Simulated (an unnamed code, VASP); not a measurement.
**Two plane-wave programs on TaC**

Contents of INCAR:

```
SYSTEM = TaC
PREC     = Accurate       ! precision mode
ENCUT    = 600            ! plane-wave cutoff, eV
EDIFF    = 1E-6           ! SCF threshold, eV
ISMEAR   = -1             ! smearing method
SIGMA    = 0.05           ! smearing width, eV
LREAL    = .FALSE.        ! projectors in reciprocal space
LASPH    = .TRUE.         ! aspherical terms in the spheres
NELM     = 120            ! most SCF steps
ALGO     = Normal         ! electronic algorithm
ISIF     = 2              ! what is computed and relaxed
LWAVE    = .FALSE.        ! write WAVECAR
LCHARG   = .FALSE.        ! write CHGCAR
GGA      = RE             ! functional
NBANDS   = 14             ! bands
GGA_COMPAT= .FALSE.
```

Contents of KPOINTS:

```
regular mesh
0
G
  10 10 10
  0 0 0
```

Contents of POSCAR:

```
TaC
1.0
    0.0000000000      2.2377222834      2.2377222834
    2.2377222834      0.0000000000      2.2377222834
    2.2377222834      2.2377222834      0.0000000000
Ta C
1 1
Direct
    0.0000000000      0.0000000000      0.0000000000
    0.5000000000      0.5000000000      0.5000000000
```

The input input.yaml:

```yaml
crystal:
  lattice:
    - [0.0, 2.2377222834, 2.2377222834]
    - [2.2377222834, 0.0, 2.2377222834]
    - [2.2377222834, 2.2377222834, 0.0]
  atoms:
    - { symbol: Ta, position: [0.0, 0.0, 0.0] }
    - { symbol: C, position: [0.5, 0.5, 0.5] }
hamiltonian:
  xc: revpbe
  pseudopotentials: { kind: paw }
kpoints:
  mp_grid: { grid: [10, 10, 10] }
scf:
  occupations: { method: fermi_dirac, width: 0.05 }
output:
  forces: true
  stress: true
  eigenvalues: true
```

Alike in both runs: task single point; functional revPBE; k mesh 10 × 10 × 10; occupations fermi-dirac, width 0.05 eV; no spin polarisation.

|  | VASP | unnamed code |
| --- | --- | --- |
| version | VASP 6.6.1 | unnamed code |
| potentials or method | VASP PAW PBE potentials, release 64 (Ta_pv, C) | unnamed-code PAW |
| plane-wave cutoff (eV) | 600 | 420 |
| valence electrons in the cell | 15 | 17 |

The unnamed code gave:

- gap on the k mesh at the Fermi level (eV): none
- pressure (GPa): 3.0

**Question.** What did VASP give for the same quantities?

**Answer.** gap on the k mesh at the Fermi level (eV): none; pressure (GPa): 3.5.

VASP's potentials were made for PBE, not for revPBE. A gap of «none» marks a metal or a gap that the smearing closes. VASP's potentials hold 15 valence electrons a cell and the unnamed code's 17, so a difference there can come from the potentials and not from the codes.

Neither program's run includes spin-orbit coupling.

Run times:

|  | VASP | unnamed code |
| --- | --- | --- |
| wall time | not given | 0.6 s |
| run on | 1 core | 2 threads |
| processor | Intel Xeon Platinum 8488C (Sapphire Rapids) | Arm Neoverse V2 |
| launch command | `mpirun -np 1 vasp_std > vasp.out` | `dft run input.yaml --threads 2 --pin off --max-ram 5120MiB --backend cpu --events-out ev --progress --plain --runs-dir out` |

Each time is that of a single run on a shared host, so it is rough. A time includes anything else that the run computed. The unnamed code was a development build. These times show the scale of the cost.
